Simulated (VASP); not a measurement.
Write the native input for VASP 6.6.1 that does the following.

```
Task                   : relaxation of cell and atoms
Functional             : r2SCAN
Potentials or basis    : VASP PAW PBE potentials, release 64 (Ge_d)
Cutoff                 : 600 eV
k mesh                 : 6 × 6 × 2
Occupations            : fermi-dirac, width 0.02 eV
Spin                   : no spin polarisation
Dipole correction      : no
Further INCAR settings : ALGO = Normal; EDIFF = 1e-06; IBRION = 2; EDIFFG = -0.005; NSW = 80; ISIF = 3
```

The system is Ge.

```
Ge
1.0
     4.06506    0.00000    0.00000
    -2.03253    3.52045    0.00000
     0.00000    0.00000   13.34250
Ge
8
Direct
  0.00000 0.00000 0.00060
  0.33333 0.66667 0.24961
  0.00000 0.00000 0.50060
  0.66667 0.33333 0.74961
  0.00000 0.00000 0.18690
  0.33333 0.66667 0.43789
  0.00000 0.00000 0.68690
  0.66667 0.33333 0.93789
```

This isn't the form of Ge at room conditions, which is diamond.

These files were run (other wordings do the same):

POSCAR

```
Ge
1.0
    4.0650646554      0.0000000000      0.0000000000
   -2.0325323277      3.5204492596      0.0000000000
    0.0000000000      0.0000000000     13.3425007292
Ge
8
Direct
    0.0000000000      0.0000000000      0.0006019169
    0.3333333333      0.6666666667      0.2496098154
    0.0000000000      0.0000000000      0.5006019169
    0.6666666667      0.3333333333      0.7496098154
    0.0000000000      0.0000000000      0.1868980831
    0.3333333333      0.6666666667      0.4378901846
    0.0000000000      0.0000000000      0.6868980831
    0.6666666667      0.3333333333      0.9378901846
```

INCAR.step1

```
SYSTEM = Ge
  PREC = Accurate
  ENCUT = 600
  ISMEAR = -1
  SIGMA = 0.02
  LREAL = .FALSE.
  LASPH = .TRUE.
  NELM = 80
  GGA = PE
  ALGO = Normal
  EDIFF = 1E-4
  LWAVE = .TRUE.
  LCHARG = .FALSE.
  KPAR = 2
```

INCAR.step2

```
SYSTEM = Ge
  PREC = Accurate
  ENCUT = 600
  EDIFF = 1E-6
  ISMEAR = -1
  SIGMA = 0.02
  LREAL = .FALSE.
  LASPH = .TRUE.
  NELM = 80
  ALGO = Normal
  ISIF = 3
  LWAVE = .FALSE.
  LCHARG = .FALSE.
  METAGGA = R2SCAN
  LMIXTAU = .TRUE.
  IBRION = 2
  NSW = 80
  EDIFFG = -0.005
  ISTART = 1
  KPAR = 2
```

KPOINTS

```
Automatic mesh
0
G
  6 6 2
  0 0 0
```

Potentials or basis: VASP PAW PBE potentials, release 64 (Ge_d).

The run is started by

```bash
$ cat potpaw_PBE.64/Ge_d/POTCAR > POTCAR
$ cp INCAR.step1 INCAR
$ mpirun -np 2 vasp_std > vasp.out
$ cp INCAR.step2 INCAR
$ mpirun -np 2 vasp_std > vasp.out
```

It gave:

The relaxed volume is 22.81 Å³/atom and the relaxed cell is a = 4.006 Å, b = 4.006 Å, c = 13.133 Å, α = 90.00°, β = 90.00°, γ = 120.00°. The space group after relaxing (to 0.1 Å) is P6_3/mmc (No. 194). The energy gained by relaxing is 9.3 meV/atom and the ionic steps are 16. The pressure after relaxing is 0.0 GPa and the band gap on the k mesh is 0.24 eV.

Caveat: the PAW data sets were made with another functional, which shifts forces and pressure a little.

Wall time 34 min on 2 MPI ranks on Intel(R) Xeon(R) 6975P-C (Granite Rapids), on a shared host, peak memory 0.45 GiB a rank.
